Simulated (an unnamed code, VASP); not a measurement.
Two plane-wave programs on CaSe

INCAR

```
  PREC = Accurate
  ENCUT = 520
  EDIFF = 1E-7
  ISMEAR = 0
  SIGMA = 0.05
  LREAL = F
  LASPH = T
  NELM = 100
  ALGO = Normal
  ISIF = 2
  LWAVE = F
  LCHARG = T
  GGA = CA
  LELF = T
  LVHAR = T
  NBANDS = 15
```

The input KPOINTS:

```
regular mesh
0
Gamma
  10 10 10
```

File POSCAR:

```
CaSe
1.0
    0.0000000000      2.9964981832      2.8766382558
    2.9964981832      0.0000000000      2.8766382558
    2.9964981832      2.9964981832      0.0000000000
Ca Se
1 1
Direct
    0.0000000000      0.0000000000      0.0000000000
    0.5000000000      0.5000000000      0.5000000000
```

Input for the unnamed code:

```yaml
crystal:
  lattice:
    - [0.0, 2.9964981832, 2.8766382558]
    - [2.9964981832, 0.0, 2.8766382558]
    - [2.9964981832, 2.9964981832, 0.0]
  atoms:
    - { symbol: Ca, position: [0.0, 0.0, 0.0] }
    - { symbol: Se, position: [0.5, 0.5, 0.5] }
basis:
  ecutwfc: 420
kpoints:
  mp_grid: { grid: [10, 10, 10] }
hamiltonian:
  xc: lda
scf:
  occupations: { method: gaussian, width: 0.05 }
output:
  forces: true
  stress: true
  eigenvalues: true
```

Alike in both runs: task single point; functional LDA; k mesh 10 × 10 × 10; occupations gaussian, width 0.05 eV; no spin polarisation.

```csv
,VASP,unnamed code
version,VASP 6.6.1,unnamed code
potentials or method,"VASP PAW LDA potentials, release 64 (Ca_sv, Se)","scalar-relativistic, plane waves, PAW"
plane-wave cutoff (eV),520,420
valence electrons in the cell,16,26
```

|  | VASP | unnamed code | unnamed code less VASP |
| --- | --- | --- | --- |
| gap on the k mesh at the Fermi level (eV) | 1.83 | 1.85 | +0.018 |
| least direct gap on the mesh (eV) | 2.72 | 2.74 | +0.015 |
| pressure (GPa) | -2.7 | -2.9 | -0.23 |
| traceless stress, the component that is largest in VASP (GPa) | 2.51 | 2.45 | -0.061 |

LDA's correlation is that of Perdew and Zunger in VASP and of Perdew and Wang (1992) in the unnamed code. VASP's potentials hold 16 valence electrons a cell and the unnamed code's 26, so a difference there can come from the potentials and not from the codes.

Cost of the runs:

|  | unnamed code | VASP |
| --- | --- | --- |
| wall time | 3.4 s | not given |
| run on | 1 thread | 1 core |
| processor | not recorded | Intel Xeon 6975P-C (Granite Rapids) |
| launch command | `dft run input.yaml --threads 1 --pin off --max-ram 1228MiB --backend cpu --events-out ev --progress --plain --runs-dir out` | `mpirun -np 1 vasp_std > vasp.out` |

Each time is that of a single run on a shared host, so it is rough. A run may also have computed things that aren't shown. The unnamed code was a development build.
